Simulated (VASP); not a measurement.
# MnSn3 (Pm-3m) in VASP: a series of runs

Aim: see how the results for MnSn3 move with the level of theory and the settings. Levels: PBE, r2SCAN. Tasks: single point, relaxation of cell and atoms.

Everything below comes from runs of VASP 6.6.1. Logs are shortened: lines on timing, memory, paths and dates and some standing lists are left out, and cuts for length are marked.

## Step 1: The cell of the first run

The structure is cubic, space group Pm-3m (No. 221). Conventional cell: a = 4.437 Å, b = 4.437 Å, c = 4.437 Å, α = 90.00°, β = 90.00°, γ = 90.00°. Sn (site symmetry 4/mmm) has 8 Sn at 3.14 Å and 4 Mn at 3.14 Å within 4.1 Å. Mn (site symmetry m-3m) has 12 Sn at 3.14 Å within 4.1 Å.

## Step 2: Single point, PBE

Contents of INCAR:

```
PREC = Accurate ; ENCUT = 500
EDIFF = 1E-6 ; ISMEAR = 0
SIGMA = 0.1 ; LREAL = False
LASPH = True ; NELM = 120
ALGO = Normal ; ISIF = 2
LWAVE = False ; LCHARG = False
GGA = PE ; NBANDS = 36
GGA_COMPAT = False
```

Contents of KPOINTS:

```
Automatic mesh
0
Gamma
  10 10 10
```

Contents of POSCAR:

```
MnSn3
1.0
    4.4374333121      0.0000000000      0.0000000000
    0.0000000000      4.4374333121      0.0000000000
    0.0000000000      0.0000000000      4.4374333121
Sn Mn
3 1
Direct
    0.0000000000      0.5000000000      0.5000000000
    0.5000000000      0.0000000000      0.5000000000
    0.5000000000      0.5000000000      0.0000000000
    0.0000000000      0.0000000000      0.0000000000
```

Potentials or basis: VASP PAW PBE potentials, release 64 (Sn_d, Mn_pv).

Launch:

```console
cat potpaw_PBE.64/Sn_d/POTCAR potpaw_PBE.64/Mn_pv/POTCAR > POTCAR
mpirun -np 1 vasp_std > vasp.out
```

OUTCAR:

```text
PREC = Accurate
   ENCUT = 500
   EDIFF = 1E-6
   ISMEAR = 0
   LREAL = False
   LASPH = True
   NELM = 120
   ISIF = 2
   GGA = PE

 ion  position               nearest neighbor table
   1  0.000  0.500  0.500-   2 3.14   3 3.14   4 3.14   3 3.14   4 3.14   2 3.14   4 3.14   4 3.14
                             2 3.14   3 3.14   3 3.14   2 3.14
   2  0.500  0.000  0.500-   1 3.14   3 3.14   4 3.14   3 3.14   4 3.14   1 3.14   3 3.14   3 3.14
                             1 3.14   4 3.14   4 3.14   1 3.14
   3  0.500  0.500  0.000-   1 3.14   2 3.14   4 3.14   1 3.14   2 3.14   2 3.14   4 3.14   2 3.14
                             1 3.14   4 3.14   1 3.14   4 3.14
   4  0.000  0.000  0.000-   1 3.14   2 3.14   3 3.14   1 3.14   2 3.14   1 3.14   3 3.14   1 3.14
                             2 3.14   3 3.14   2 3.14   3 3.14

  LATTYP: Found a simple cubic cell.
 ALAT       =     4.4374333121

  Lattice vectors:

 A1 = (   4.4374333121,   0.0000000000,   0.0000000000)
 A2 = (   0.0000000000,   4.4374333121,   0.0000000000)
 A3 = (   0.0000000000,   0.0000000000,   4.4374333121)

Analysis of symmetry for initial positions (statically):
=====================================================================
 Subroutine PRICEL returns:
 Original cell was already a primitive cell.

 Routine SETGRP: Setting up the symmetry group for a
 simple cubic supercell.

 Subroutine GETGRP returns: Found 48 space group operations
 (whereof 48 operations were pure point group operations)
 out of a pool of 48 trial point group operations.

The static configuration has the point symmetry O_h .

Analysis of symmetry for dynamics (positions and initial velocities):
=====================================================================
 Subroutine PRICEL returns:
 Original cell was already a primitive cell.

 Routine SETGRP: Setting up the symmetry group for a
 simple cubic supercell.

 Subroutine GETGRP returns: Found 48 space group operations
 (whereof 48 operations were pure point group operations)
 out of a pool of 48 trial point group operations.

The dynamic configuration has the point symmetry O_h .

 Subroutine INISYM returns: Found 48 space group operations
 (whereof 48 operations are pure point group operations),
 and found     1 'primitive' translations

----------------------------------------------------------------------------------------

                                     Primitive cell

  volume of cell :      87.3767

  direct lattice vectors                    reciprocal lattice vectors
     4.437433312  0.000000000  0.000000000     0.225355499  0.000000000  0.000000000
     0.000000000  4.437433312  0.000000000     0.000000000  0.225355499  0.000000000
     0.000000000  0.000000000  4.437433312     0.000000000  0.000000000  0.225355499

  length of vectors
     4.437433312  4.437433312  4.437433312     0.225355499  0.225355499  0.225355499

  position of ions in fractional coordinates (direct lattice)
     0.000000000  0.500000000  0.500000000
     0.500000000  0.000000000  0.500000000
     0.500000000  0.500000000  0.000000000
     0.000000000  0.000000000  0.000000000

  ion indices of the primitive-cell ions
   primitive index   ion index
                 1           1
                 2           2
                 3           3
                 4           4

----------------------------------------------------------------------------------------

 KPOINTS: Automatic mesh

Automatic generation of k-mesh.
 Grid dimensions read from file:
 generate k-points for:   10   10   10

 Generating k-lattice:

  Cartesian coordinates                     Fractional coordinates (reciprocal lattice)
     0.022535550  0.000000000  0.000000000     0.100000000  0.000000000  0.000000000
     0.000000000  0.022535550  0.000000000     0.000000000  0.100000000  0.000000000
     0.000000000  0.000000000  0.022535550     0.000000000  0.000000000  0.100000000

  Length of vectors
     0.022535550  0.022535550  0.022535550

  Shift w.r.t. Gamma in fractional coordinates (k-lattice)
     0.000000000  0.000000000  0.000000000

 Subroutine IBZKPT returns following result:
 ===========================================

 Found     56 irreducible k-points:

 Following reciprocal coordinates:
            Coordinates               Weight
  0.000000  0.000000  0.000000      1.000000
  0.100000  0.000000  0.000000      6.000000
  0.200000  0.000000  0.000000      6.000000
  0.300000  0.000000  0.000000      6.000000
  0.400000  0.000000  0.000000      6.000000
  0.500000  0.000000  0.000000      3.000000
[... 16 lines left out ...]
  0.200000  0.100000  0.100000     24.000000
  0.300000  0.100000  0.100000     24.000000
 [... further k-points ...]
   k-points           NKPTS =     56   k-points in BZ     NKDIM =     56   number of bands    NBANDS=     36
   number of dos      NEDOS =    301   number of ions     NIONS =      4
   total plane-waves  NPLWV =  32768
   dimension x,y,z NGX =    32 NGY =   32 NGZ =   32
   dimension x,y,z NGXF=    64 NGYF=   64 NGZF=   64
   ions per type =               3   1
   NGX,Y,Z   is equivalent  to a cutoff of  11.99, 11.99, 11.99 a.u.
   NGXF,Y,Z  is equivalent  to a cutoff of  23.98, 23.98, 23.98 a.u.
 SYSTEM =  unknown system
   PREC   = accura    normal or accurate (medium, high low for compatibility)
   ISTART =      0    job   : 0-new  1-cont  2-samecut
   ICHARG =      2    charge: 1-file 2-atom 10-const
   ISPIN  =      1    spin polarized calculation?
   LNONCOLLINEAR =      F non collinear calculations
   LSORBIT =      F    spin-orbit coupling
   LASPH  =      T    aspherical Exc in radial PAW
   ENCUT  =  500.0 eV  36.75 Ry    6.06 a.u.   8.09  8.09  8.09*2*pi/ulx,y,z
   NELM   =    120;   NELMIN=  2; NELMDL= -5     # of ELM steps
   EDIFF  = 0.1E-05   stopping-criterion for ELM
   LREAL  =      F    real-space projection
   EDIFFG = 0.1E-04   stopping-criterion for IOM
   NSW    =      0    number of steps for IOM
   IBRION =     -1    ionic relax: 0-MD 1-quasi-New 2-CG
   NFREE  =      0    steps in history (QN), initial steepest desc. (CG)
   ISIF   =      2    stress and relaxation
   ISYM   =      2    0-nonsym 1-usesym 2-fastsym
   POTIM  = 0.5000    time-step for ionic-motion
   TEBEG  =    0.0;   TEEND  =   0.0 temperature during run
   PSTRESS=    0.0 pullay stress
   NELECT =      55.0000    total number of electrons
   NUPDOWN=      -1.0000    fix difference up-down
   EMIN   =  10.00;   EMAX   =-10.00  energy-range for DOS
   EFERMI =   0.00;   METHOD = LEGACY
   ISMEAR =     0;   SIGMA  =   0.10  broadening in eV -4-tet -1-fermi 0-gaus
   EFERMI_NEDOS =   21; number of points for ismear=-14 and -15
   IALGO  =     38    algorithm
   IMIX   =      4    mixing-type and parameters
     AMIX     =   0.40;   BMIX     =  1.00
     AMIX_MAG =   1.60;   BMIX_MAG =  1.00
  volume/ion in A,a.u.               =      21.84       147.41
  Fermi-wavevector in a.u.,A,eV,Ry     =   1.403020  2.651324 26.782597  1.968465
  Thomas-Fermi vector in A             =   2.525724
   LORBIT       =      0    0 simple, 1 ext, 2 COOP (PROOUT), +10 PAW based schemes
   GGA     = PE    functional components
   LHFCALC =     F    Hartree Fock is set to
   AEXX    =    0.0000 exact exchange contribution
   IVDW    =     0    specifies the selected vdW correction
   LEPSILON=     F    determine dielectric tensor
   LRPA    =     F    only Hartree local field effects (RPA)
 non-spin polarized calculation
 Gauss-broadening in eV      SIGMA  =   0.10
  energy-cutoff  :      500.00
  volume of cell :       87.38
 maximum number of plane-waves:      2272
   NGX = 17   NGY = 17   NGZ = 17

 number of electron      54.9999926 magnetization

 Free energy of the ion-electron system (eV)
  ---------------------------------------------------
  ext. energy  EPLUGINS =         0.00000000
  ---------------------------------------------------
  free energy    TOTEN  =       -17.71511033 eV

  energy without entropy =      -17.67533031  energy(sigma->0) =      -17.69522032

 E-fermi :   9.1450     XC(G=0): -11.1340

 val. band max:        9.1367247231   @ k =   0.2000   0.2000   0.1000
 cond. band min:       9.1550796437   @ k =   0.5000   0.2000   0.2000
 fundamental gap:      0.0183549206
 Fermi energy:         9.1449665365

 k-point     1 :       0.0000    0.0000    0.0000
  band No.  band energies     occupation
      1     -38.2665      2.00000
      2     -38.2665      2.00000
      3     -38.2665      2.00000
      4     -12.6333      2.00000
      5     -12.6333      2.00000
      6     -12.6333      2.00000
[... 28 lines left out ...]
     35      13.8771      0.00000
     36      13.8771      0.00000

 k-point     2 :       0.1000    0.0000    0.0000
  band No.  band energies     occupation
      1     -38.2666      2.00000
      2     -38.2665      2.00000
      3     -38.2665      2.00000
      4     -12.6320      2.00000
      5     -12.6235      2.00000
      6     -12.6235      2.00000
[... 28 lines left out ...]
     35      13.6521      0.00000
     36      13.6521      0.00000

 k-point     3 :       0.2000    0.0000    0.0000
  band No.  band energies     occupation
      1     -38.2667      2.00000
      2     -38.2665      2.00000
      3     -38.2665      2.00000
      4     -12.6287      2.00000
      5     -12.5995      2.00000
      6     -12.5951      2.00000
[... 28 lines left out ...]
     35      13.5996      0.00000
     36      13.5996      0.00000
[... 742 lines left out ...]
 k-point    23 :       0.2000    0.1000    0.1000
  band No.  band energies     occupation
      1     -38.2667      2.00000
      2     -38.2666      2.00000
      3     -38.2665      2.00000
      4     -12.6152      2.00000
      5     -12.5962      2.00000
      6     -12.5858      2.00000
[... 28 lines left out ...]
     35      13.5462      0.00000
     36      13.9436      0.00000

 k-point    24 :       0.3000    0.1000    0.1000
  band No.  band energies     occupation
      1     -38.2668      2.00000
      2     -38.2666      2.00000
      3     -38.2666      2.00000
      4     -12.6091      2.00000
      5     -12.5696      2.00000
      6     -12.5461      2.00000
[... 28 lines left out ...]
     35      13.0805      0.00000
     36      14.2104      0.00000

 [... further k-points ...]

------------------------ aborting loop because EDIFF is reached ----------------------------------------

  FORCE on cell =-STRESS in cart. coord.  units (eV):
  Direction    XX          YY          ZZ          XY          YZ          ZX
  --------------------------------------------------------------------------------------
  -------------------------------------------------------------------------------------
  Total       -0.0505747     -0.0505747     -0.0505747      0.0000000     -0.0000000      0.0000000
  in kB       -0.9273608     -0.9273608     -0.9273608      0.0000000     -0.0000000      0.0000000
  external PRESSURE =      -0.9273608 kB  Pullay stress =       0.0000000 kB

 VOLUME and BASIS-vectors are now :
 -----------------------------------------------------------------------------
  energy-cutoff  :      500.00
  volume of cell :       87.38
      direct lattice vectors                 reciprocal lattice vectors
     4.437433312  0.000000000  0.000000000     0.225355499  0.000000000  0.000000000
     0.000000000  4.437433312  0.000000000     0.000000000  0.225355499  0.000000000
     0.000000000  0.000000000  4.437433312     0.000000000  0.000000000  0.225355499

 POSITION                                       TOTAL-FORCE (eV/Angst)
 -----------------------------------------------------------------------------------
      0.00000      2.21872      2.21872         0.000000      0.000000      0.000000
      2.21872      0.00000      2.21872         0.000000      0.000000      0.000000
      2.21872      2.21872      0.00000         0.000000      0.000000      0.000000
      0.00000      0.00000      0.00000         0.000000      0.000000      0.000000
 -----------------------------------------------------------------------------------
    total drift:                                0.000000     -0.000000     -0.000000

  FREE ENERGIE OF THE ION-ELECTRON SYSTEM (eV)
  ---------------------------------------------------
  free  energy   TOTEN  =       -17.7151103284 eV

  energy  without entropy=      -17.6753303097  energy(sigma->0) =      -17.69522032
```

It took 41 s on 1 thread of Intel Xeon 6975P-C (Granite Rapids), shared host; peak memory 0.26 GiB.

Results:

```
Free energy            : -17.7151 eV
Pressure               : -0.1 GPa
Band gap on the k mesh : zero (an odd number of electrons rules out a gap without spin polarisation)
```

Caveat: spin-orbit coupling is left out, which moves the levels of the heavy elements; the run has no spin polarisation.

## Step 3: Relaxation of cell and atoms, PBE

This run uses another cell than the first one, of 24.38 Å³/atom.

Contents of INCAR:

```
ALGO = Normal
EDIFF = 1E-7
EDIFFG = -0.01
ENCUT = 500
GGA = PE
GGA_COMPAT = False
IBRION = 2
ISIF = 3
ISMEAR = 0
LASPH = True
LCHARG = False
LREAL = False
LWAVE = False
NELM = 120
NELMIN = 4
NSW = 80
PREC = Accurate
SIGMA = 0.1
```

Contents of KPOINTS:

```
k-points
0
Gamma
  10 10 10
```

Contents of POSCAR:

```
MnSn3
1.0
    4.6027677977      0.0000000000      0.0000000000
    0.0000000000      4.6027677977      0.0000000000
    0.0000000000      0.0000000000      4.6027677977
Sn Mn
3 1
Direct
    0.0000000000      0.5000000000      0.5000000000
    0.5000000000      0.0000000000      0.5000000000
    0.5000000000      0.5000000000      0.0000000000
    0.0000000000      0.0000000000      0.0000000000
```

Potentials or basis: VASP PAW PBE potentials, release 64 (Sn_d, Mn_pv).

Launch:

```console
cat potpaw_PBE.64/Sn_d/POTCAR potpaw_PBE.64/Mn_pv/POTCAR > POTCAR
mpirun -np 1 vasp_std > vasp.out
```

OUTCAR:

```text
EDIFF = 1E-7
   EDIFFG = -0.01
   ENCUT = 500
   GGA = PE
   IBRION = 2
   ISIF = 3
   ISMEAR = 0
   LASPH = True
   LREAL = False
   NELM = 120
   NELMIN = 4
   NSW = 80
   PREC = Accurate

 ion  position               nearest neighbor table
   1  0.000  0.500  0.500-   2 3.25   3 3.25   4 3.25   3 3.25   4 3.25   2 3.25   4 3.25   4 3.25
                             2 3.25   3 3.25   3 3.25   2 3.25
   2  0.500  0.000  0.500-   1 3.25   3 3.25   4 3.25   3 3.25   4 3.25   1 3.25   3 3.25   3 3.25
                             1 3.25   4 3.25   4 3.25   1 3.25
   3  0.500  0.500  0.000-   1 3.25   2 3.25   4 3.25   1 3.25   2 3.25   2 3.25   4 3.25   2 3.25
                             1 3.25   4 3.25   1 3.25   4 3.25
   4  0.000  0.000  0.000-   1 3.25   2 3.25   3 3.25   1 3.25   2 3.25   1 3.25   3 3.25   1 3.25
                             2 3.25   3 3.25   2 3.25   3 3.25

  LATTYP: Found a simple cubic cell.
 ALAT       =     4.6027677977

  Lattice vectors:

 A1 = (   4.6027677977,   0.0000000000,   0.0000000000)
 A2 = (   0.0000000000,   4.6027677977,   0.0000000000)
 A3 = (   0.0000000000,   0.0000000000,   4.6027677977)

Analysis of symmetry for initial positions (statically):
=====================================================================
 Subroutine PRICEL returns:
 Original cell was already a primitive cell.

[... 183 lines left out ...]
  Total       -3.5758791     -3.5758791     -3.5758791     -0.0000000      0.0000000     -0.0000000
  in kB      -58.7538347    -58.7538347    -58.7538347     -0.0000000      0.0000000     -0.0000000
  external PRESSURE =     -58.7538347 kB  Pullay stress =       0.0000000 kB
[... 63 lines left out ...]
--------------------------------------- Ionic step        3  -------------------------------------------

 number of electron      54.9999965 magnetization

 Free energy of the ion-electron system (eV)
  ---------------------------------------------------
  ext. energy  EPLUGINS =         0.00000000
  ---------------------------------------------------
  free energy    TOTEN  =       -17.71932160 eV

  energy without entropy =      -17.67967194  energy(sigma->0) =      -17.69949677

 E-fermi :   9.1607     XC(G=0): -11.1401

 val. band max:        9.1529146595   @ k =   0.2000   0.2000   0.1000
 cond. band min:       9.1703474682   @ k =   0.5000   0.2000   0.2000
 fundamental gap:      0.0174328087
 Fermi energy:         9.1606872942

 k-point     1 :       0.0000    0.0000    0.0000
  band No.  band energies     occupation
      1     -38.2508      2.00000
      2     -38.2508      2.00000
      3     -38.2508      2.00000
      4     -12.6194      2.00000
      5     -12.6194      2.00000
      6     -12.6194      2.00000
[... 853 lines left out ...]
     32      12.1287      0.00000
     33      12.4216      0.00000

 [... further k-points ...]

------------------------ aborting loop because EDIFF is reached ----------------------------------------

  FORCE on cell =-STRESS in cart. coord.  units (eV):
  Direction    XX          YY          ZZ          XY          YZ          ZX
  --------------------------------------------------------------------------------------
  -------------------------------------------------------------------------------------
  Total        0.0281278      0.0281278      0.0281278      0.0000000     -0.0000000     -0.0000000
  in kB        0.5163879      0.5163879      0.5163879      0.0000000     -0.0000000     -0.0000000
  external PRESSURE =       0.5163879 kB  Pullay stress =       0.0000000 kB
[... 19 lines left out ...]
  FREE ENERGIE OF THE ION-ELECTRON SYSTEM (eV)
  ---------------------------------------------------
  free  energy   TOTEN  =       -17.7193216032 eV

  energy  without entropy=      -17.6796719393  energy(sigma->0) =      -17.69949677

 reached required accuracy - stopping structural energy minimisation
```

OSZICAR:

```text
N       E                     dE             d eps       ncg     rms          rms(c)
DAV:   1     0.558668588700E+03    0.55867E+03   -0.28314E+04  3753   0.250E+03
DAV:   2     0.481868085371E+02   -0.51048E+03   -0.50488E+03  3720   0.620E+02
DAV:   3    -0.156029880083E+02   -0.63790E+02   -0.62859E+02  3939   0.202E+02
DAV:   4    -0.192354386401E+02   -0.36325E+01   -0.35635E+01  4463   0.481E+01
[... 37 lines left out ...]
DAV:   5    -0.177200698279E+02    0.73275E-02   -0.35902E-02  4348   0.135E+00    0.156E-01
DAV:   6    -0.177193570648E+02    0.71276E-03   -0.24814E-03  4371   0.347E-01    0.492E-02
DAV:   7    -0.177193308665E+02    0.26198E-04   -0.12313E-04  4452   0.788E-02    0.295E-02
DAV:   8    -0.177193216523E+02    0.92142E-05   -0.21998E-05  4057   0.407E-02    0.580E-03
DAV:   9    -0.177193216032E+02    0.49045E-07   -0.99934E-07  4620   0.813E-03
   3 F= -.17719322E+02 E0= -.17699497E+02  d E =-.208534E+00
```

CONTCAR:

```text
MnSn3
   1.00000000000000
     4.4356430834248552    0.0000000000000000   -0.0000000000000000
    -0.0000000000000000    4.4356430834248552   -0.0000000000000000
     0.0000000000000000    0.0000000000000000    4.4356430834248552
  Sn              Mn
     3     1
Direct
     0.0000000000000000    0.5000000000000000    0.5000000000000000
     0.5000000000000000    0.0000000000000000    0.5000000000000000
     0.5000000000000000    0.5000000000000000    0.0000000000000000
     0.0000000000000000    0.0000000000000000    0.0000000000000000

  0.00000000E+00  0.00000000E+00  0.00000000E+00
  0.00000000E+00  0.00000000E+00  0.00000000E+00
  0.00000000E+00  0.00000000E+00  0.00000000E+00
  0.00000000E+00  0.00000000E+00  0.00000000E+00
```

Wall time 2.9 min (1 thread of Intel Xeon 6975P-C (Granite Rapids), shared host); peak memory 0.3 GiB.

Results:

- Free energy: -17.7193 eV
- Relaxed volume: 21.82 Å³/atom
- Relaxed cell: a = 4.436 Å, b = 4.436 Å, c = 4.436 Å, α = 90.00°, β = 90.00°, γ = 90.00°
- Space group after relaxing (to 0.1 Å): Pm-3m (No. 221)
- Energy gained by relaxing: 52.1 meV/atom
- Ionic steps: 3
- Pressure after relaxing: 0.1 GPa
- Band gap on the k mesh: zero (an odd number of electrons rules out a gap without spin polarisation)

The path:
```csv
step,energy change (eV),largest force (eV/Å),pressure (GPa),volume (Å³)
1,0.0000,0.0000,-5.88,97.51
2,-0.1996,0.0000,1.56,85.43
3,-0.2085,0.0000,0.05,87.27
```

Final structure:
```yaml
crystal:
  lattice:
    - [4.43564, 0.00000, 0.00000]
    - [0.00000, 4.43564, 0.00000]
    - [0.00000, 0.00000, 4.43564]
  atoms:
    - { symbol: Sn, position: [0.00000, 0.50000, 0.50000] }
    - { symbol: Sn, position: [0.50000, 0.00000, 0.50000] }
    - { symbol: Sn, position: [0.50000, 0.50000, 0.00000] }
    - { symbol: Mn, position: [0.00000, 0.00000, 0.00000] }
```

Caveat: spin-orbit coupling is left out, which moves the levels of the heavy elements; the run has no spin polarisation.

(Part 1 of 2 ends here.)
